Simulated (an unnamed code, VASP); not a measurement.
## One calculation of SiRu, two programs

```
Si Ru
1.0
     2.90951    0.00000    0.00000
     0.00000    2.90951    0.00000
     0.00000    0.00000    2.90951
Si Ru
1 1
Direct
  0.50000 0.50000 0.50000
  0.00000 0.00000 0.00000
```

Alike in both runs: functional PBEsol; k mesh 14 × 14 × 14; occupations gaussian, width 0.1 eV; no spin polarisation.

The unnamed code relaxed the structure, and its values are those at the end. VASP's run is a single point on that final structure, the one shown.

```csv
,VASP,unnamed code
version,VASP 6.6.1,unnamed code
potentials or method,"VASP PAW PBE potentials, release 64 (Si, Ru_pv), cutoff 500 eV","scalar-relativistic, plane waves, PAW"
valence electrons in the cell,18,20
```

The unnamed code gave:

- gap on the k mesh at the Fermi level (eV): none
- pressure (GPa): 0.0

Question: What did VASP give for the same quantities?

Answer: gap on the k mesh at the Fermi level (eV): none; pressure (GPa): 0.2.

VASP's potentials were made for PBE, not for PBEsol. A gap of «none» marks a metal or a gap that the smearing closes. VASP's potentials hold 18 valence electrons a cell and the unnamed code's 20, so a difference there can come from the potentials and not from the codes.

Cost of the runs:

- unnamed code: 4.5 s of wall time on 2 threads of an Intel Xeon Platinum 8488C (Sapphire Rapids), started by `dft run input.yaml --threads 2 --pin off --max-ram 5120MiB --backend cpu --events-out ev --progress --plain --runs-dir out`.

Each run was timed once on a host shared with other jobs, which can slow it. The unnamed code's time covers its whole relaxation, of 4 steps. The unnamed code was a development build.
